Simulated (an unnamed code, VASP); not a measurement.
## Al3Cu: VASP beside the unnamed code

The input INCAR:

```
PREC = Accurate
ENCUT = 600
EDIFF = 1E-6
ISMEAR = -1
SIGMA = 0.05
LREAL = False
LASPH = True
NELM = 120
ALGO = Normal
ISIF = 2
LWAVE = False
LCHARG = True
GGA = PS
LELF = True
LVHAR = True
NBANDS = 18
GGA_COMPAT = False
```

The input KPOINTS:

```
regular mesh
0
Gamma
  7 7 7
```

Contents of POSCAR:

```
Al3Cu
1.0
    3.8978136225      0.0000000000      0.0000000000
    0.0000000000      3.8978136225      0.0000000000
    0.0000000000      0.0000000000      3.8978136225
Cu Al
1 3
Direct
    0.0000000000      0.0000000000      0.0000000000
    0.5000000000      0.5000000000      0.0000000000
    0.5000000000      0.0000000000      0.5000000000
    0.0000000000      0.5000000000      0.5000000000
```

input.yaml

```yaml
crystal:
  lattice:
    - [3.8978136225, 0.0, 0.0]
    - [0.0, 3.8978136225, 0.0]
    - [0.0, 0.0, 3.8978136225]
  atoms:
    - { symbol: Cu, position: [0.0, 0.0, 0.0] }
    - { symbol: Al, position: [0.5, 0.5, 0.0] }
    - { symbol: Al, position: [0.5, 0.0, 0.5] }
    - { symbol: Al, position: [0.0, 0.5, 0.5] }
kpoints:
  mp_grid: { grid: [7, 7, 7] }
scf:
  occupations: { method: fermi_dirac, width: 0.05 }
hamiltonian:
  xc: pbesol
  pseudopotentials: { kind: all_electron, lapw: { basis_error: 0.001 } }
output:
  forces: true
  stress: true
  eigenvalues: true
```

Change from the starting cell: volume scaled by 0.98.

Alike in both runs: task single point; functional PBEsol; k mesh 7 × 7 × 7; occupations fermi-dirac, width 0.05 eV; no spin polarisation.

```csv
,VASP,unnamed code
version,VASP 6.6.1,unnamed code
potentials or method,"VASP PAW PBE potentials, release 64 (Cu, Al), cutoff 600 eV","all-electron LAPW, scalar-relativistic"
```

```csv
,VASP,unnamed code,unnamed code less VASP
gap on the k mesh at the Fermi level (eV),none,none,-
pressure (GPa),-0.5,-0.6,-0.13
```

VASP's potentials were made for PBE, not for PBEsol. A gap of «none» marks a metal or a gap that the smearing closes. The unnamed code ran all-electron here, and VASP with PAW potentials.

Run times:

|  | VASP | unnamed code |
| --- | --- | --- |
| wall time | not given | 4.9 s |
| run on | 1 core | 2 threads |
| processor | Intel Xeon 8259CL | Arm Neoverse V2 |
| launch command | `mpirun -np 1 vasp_std > vasp.out` | `dft run input.yaml --threads 2 --pin off --max-ram 8192MiB --backend cpu --events-out ev --progress --plain --runs-dir out` |

Each run was timed once on a shared host, so it is rough. A time includes anything else that the run computed. The unnamed code was a development build.
